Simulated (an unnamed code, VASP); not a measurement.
MgS in VASP and in the unnamed code

Contents of INCAR:

```
  ALGO = Normal
  EDIFF = 1E-6
  EDIFFG = -0.002
  ENCUT = 600
  GGA = PS
  IBRION = 2
  ISIF = 3
  ISMEAR = -1
  LASPH = True
  LCHARG = False
  LREAL = False
  LWAVE = False
  NELM = 60
  NSW = 100
  PREC = Accurate
  SIGMA = 0.05
```

KPOINTS

```
k-points
0
Gamma
  16 16 16
```

POSCAR

```
MgS
1.0
    0.0000000000      2.6016500000      2.6016500000
    2.6016500000      0.0000000000      2.6016500000
    2.6016500000      2.6016500000      0.0000000000
Mg S
1 1
Direct
    0.0000000000      0.0000000000      0.0000000000
    0.5000000000      0.5000000000      0.5000000000
```

Input for the unnamed code:

```yaml
crystal:
  lattice:
    - [0.0, 2.60165, 2.60165]
    - [2.60165, 0.0, 2.60165]
    - [2.60165, 2.60165, 0.0]
  atoms:
    - { symbol: Mg, position: [0.0, 0.0, 0.0] }
    - { symbol: S, position: [0.5, 0.5, 0.5] }
kpoints:
  mp_grid: { grid: [16, 16, 16] }
scf:
  occupations: { method: fermi_dirac, width: 0.05 }
hamiltonian:
  xc: pbesol
  pseudopotentials: { kind: paw }
relax:
  f_tol: 0.002
  max_steps: 80
  cell: {}
output:
  forces: true
  stress: true
```

Alike in both runs: task relaxation of cell and atoms; functional PBEsol; k mesh 16 × 16 × 16; occupations fermi-dirac, width 0.05 eV; no spin polarisation.

|  | VASP | unnamed code |
| --- | --- | --- |
| version | VASP 6.6.1 | unnamed code |
| potentials or method | VASP PAW PBE potentials, release 64 (Mg, S) | PAW with the unnamed code's default frozen-core files, scalar-relativistic |
| plane-wave cutoff (eV) | 600 | 420 |
| valence electrons in the cell | 8 | 16 |

The unnamed code gave:

```
relaxed volume (Å³/atom)                                                      : 17.39
relaxed length of the cell vector where the two differ most in proportion (Å) : 3.664
```

What did VASP give for the same quantities?

Relaxed volume (Å³/atom): 17.36; relaxed length of the cell vector where the two differ most in proportion (Å): 3.662.

VASP's potentials were made for PBE, not for PBEsol. VASP's potentials hold 8 valence electrons a cell and the unnamed code's 16, so a difference there can come from the potentials and not from the codes.

Time and hardware:

|  | VASP | unnamed code |
| --- | --- | --- |
| wall time | not given | 10 s |
| run on | 1 core | 1 thread |
| processor | Intel Xeon 8481C | Arm Neoverse V1 |
| launch command | `mpirun -np 1 vasp_std > vasp.out` | `dft run input.yaml --threads 1 --pin off --max-ram 2560MiB --backend cpu --events-out ev --progress --plain --runs-dir out` |

Each run was timed once on a shared host, so it is rough. The unnamed code's time covers its whole relaxation, of 4 steps. The unnamed code was a development build.
